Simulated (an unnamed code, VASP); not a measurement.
HfNbTe4: VASP beside the unnamed code

```
Hf Nb Te
1.0
     4.51120    0.00000    0.00000
    -2.25560    3.90681    0.00000
     0.00000    0.00000   11.55470
Hf Nb Te
1 1 4
Cartesian
  0.0000 0.0000 5.7774
  0.0000 0.0000 0.0000
  2.2556 1.3023 8.2962
  2.2556 1.3023 2.3312
  0.0000 2.6045 9.2235
  0.0000 2.6045 3.2585
```

Change from the starting cell: species swapped into the SrCaSi4 type (P-3m1, No. 164).

Alike in both runs: task relaxation of cell and atoms; functional PBE; k mesh 6 × 6 × 2; occupations gaussian, width 0.1 eV; no spin polarisation.

|  | VASP | unnamed code |
| --- | --- | --- |
| version | VASP 6.6.1 | unnamed code |
| potentials or method | VASP PAW PBE potentials, release 64 (Hf_pv, Nb_sv, Te), cutoff 600 eV | scalar-relativistic, plane waves, PAW |
| valence electrons in the cell | 47 | 103 |

|  | VASP | unnamed code | unnamed code less VASP |
| --- | --- | --- | --- |
| gap on the k mesh at the Fermi level, each at its own relaxed structure (eV) | none | none | - |
| relaxed volume (Å³/atom) | 24.40 | 30.24 | +5.833 |
| relaxed cell length with the largest relative difference (Å) | 6.410 | 14.271 | +7.8618 |

A gap of «none» marks a metal or a gap that the smearing closes. One of these differences is far larger than is usual between the two programs; its cause wasn't traced. VASP's potentials hold 47 valence electrons a cell and the unnamed code's 103, so a difference there can come from the potentials and not from the codes.

Spin-orbit coupling is off throughout. Noted on VASP's run: the volume moved by over 15 %.

Time and hardware:

|  | VASP | unnamed code |
| --- | --- | --- |
| wall time | not given | 187 s |
| run on | 1 core | 1 thread |
| processor | Intel Xeon 6975P-C (Granite Rapids) | Arm Neoverse V1 |
| launch command | `mpirun -np 1 vasp_std > vasp.out` | `dft run input.yaml --threads 1 --pin off --max-ram 2560MiB --backend cpu --events-out ev --progress --plain --runs-dir out` |

Each run was timed once on a shared host, so it is rough. The unnamed code's time covers its whole relaxation, of 15 steps. The unnamed code was a development build.
